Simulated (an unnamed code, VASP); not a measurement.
One calculation of RbCl, two programs

```
Rb Cl
1.0
     0.00000    3.33821    3.33821
     3.33821    0.00000    3.33821
     3.33821    3.33821    0.00000
Rb Cl
1 1
Direct
  0.00000 0.00000 0.00000
  0.50000 0.50000 0.50000
```

Change from the starting cell: volume scaled by 1.06.

Alike in both runs: task single point; functional PBEsol; k mesh 7 × 7 × 7; occupations fermi-dirac, width 0.02 eV; no spin polarisation.

|  | VASP | unnamed code |
| --- | --- | --- |
| version | VASP 6.6.1 | unnamed code |
| potentials or method | VASP PAW PBE potentials, release 64 (Rb_sv, Cl), cutoff 500 eV | all-electron LAPW, scalar-relativistic |

|  | VASP | unnamed code | unnamed code less VASP |
| --- | --- | --- | --- |
| gap on the k mesh at the Fermi level (eV) | 4.72 | 4.73 | +0.003 |
| pressure (GPa) | -0.9 | -0.9 | 0.00 |

VASP's potentials were made for PBE, not for PBEsol. The unnamed code ran all-electron here, and VASP with PAW potentials.

Run times:

- unnamed code: 3 s of wall time on 1 thread of an Intel Xeon 6975P-C (Granite Rapids), started by `dft run input.yaml --threads 1 --pin off --max-ram 3072MiB --backend cpu --events-out ev --progress --plain --runs-dir out`.

Each time is that of a single run on a shared host, so it is rough. A time includes anything else that the run computed. The unnamed code was a development build. These times show the scale of the cost.
